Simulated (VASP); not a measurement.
A run of VASP 6.6.1 is set up as follows.

The input POSCAR:

```
Ca2VO2
1.0
    2.9409527200      0.0000000000      0.0000000000
    1.4704763600     -5.2874577300      0.0000000000
    0.0000000000      0.0000000000     -8.6351375100
V Ca O
2 4 4
Direct
    0.1219000000      0.7562000000      0.0000000000
    0.8781000000      0.2438000000      0.5000000000
    0.3944000000      0.2112000000      0.1526000000
    0.6056000000      0.7888000000      0.6526000000
    0.1479000000      0.7042000000      0.3306000000
    0.8521000000      0.2958000000      0.8306000000
    0.4799000000      0.0402000000      0.4099000000
    0.5201000000      0.9598000000      0.9099000000
    0.2795000000      0.4410000000      0.5922000000
    0.7205000000      0.5590000000      0.0922000000
```

The input INCAR.step1:

```
SYSTEM = Ca2VO2
ALGO = Normal
EDIFF = 1E-4
ENCUT = 520
GGA = PE
ISMEAR = -4
LASPH = .TRUE.
LCHARG = .FALSE.
LREAL = .FALSE.
LWAVE = .TRUE.
NBANDS = 56
NELM = 100
PREC = Accurate
SIGMA = 0.1
```

The input INCAR.step2:

```
SYSTEM = Ca2VO2
ALGO = Normal
EDIFF = 1E-6
ENCUT = 520
ISIF = 2
ISMEAR = -4
ISTART = 1
LASPH = .TRUE.
LCHARG = .FALSE.
LMIXTAU = .TRUE.
LREAL = .FALSE.
LWAVE = .FALSE.
METAGGA = R2SCAN
NBANDS = 56
NELM = 100
PREC = Accurate
SIGMA = 0.1
```

KPOINTS

```
k-points
0
G
  6 6 2
  0 0 0
```

Potentials or basis: VASP PAW PBE potentials, release 64 (V_sv, Ca_sv, O).

Run with:

```bash
$ cat potpaw_PBE.64/V_sv/POTCAR potpaw_PBE.64/Ca_sv/POTCAR potpaw_PBE.64/O/POTCAR > POTCAR
$ cp INCAR.step1 INCAR
$ mpirun -np 1 vasp_std > vasp.out
$ cp INCAR.step2 INCAR
$ mpirun -np 1 vasp_std > vasp.out
```

**Question.** Predict the band gap on the k mesh.

**Answer.** Zero (band 45 reaches 7.86 eV, above the bottom of band 46 at 7.30 eV).

**Question.** What does it give for the pressure?

**Answer.** 8.0 GPa.

Forces in eV/Å, atoms in the order of the input:
```
V    0.000 -0.047  0.937
V    0.000  0.047  0.937
Ca   0.000 -0.201 -0.677
Ca   0.000  0.201 -0.677
Ca   0.000 -0.673  0.178
Ca   0.000  0.673  0.178
O    0.000  1.755  0.318
O    0.000 -1.755  0.318
O    0.000 -1.324 -0.757
O    0.000  1.324 -0.757
```

Caveat: the k points lie up to 0.37 Å⁻¹ apart; the PAW data sets were made with another functional, which shifts forces and pressure a little; the run has no spin polarisation. With open d or f shells a metallic result of r2SCAN can be an artefact of self-interaction; +U or a hybrid may open a gap.

Cost: a run of the r2SCAN single point behind this (10 atoms in its input) took 11 min of wall time on one MPI rank of Intel Xeon Platinum 8375C (Ice Lake). The host was shared with other jobs, which can slow a run.
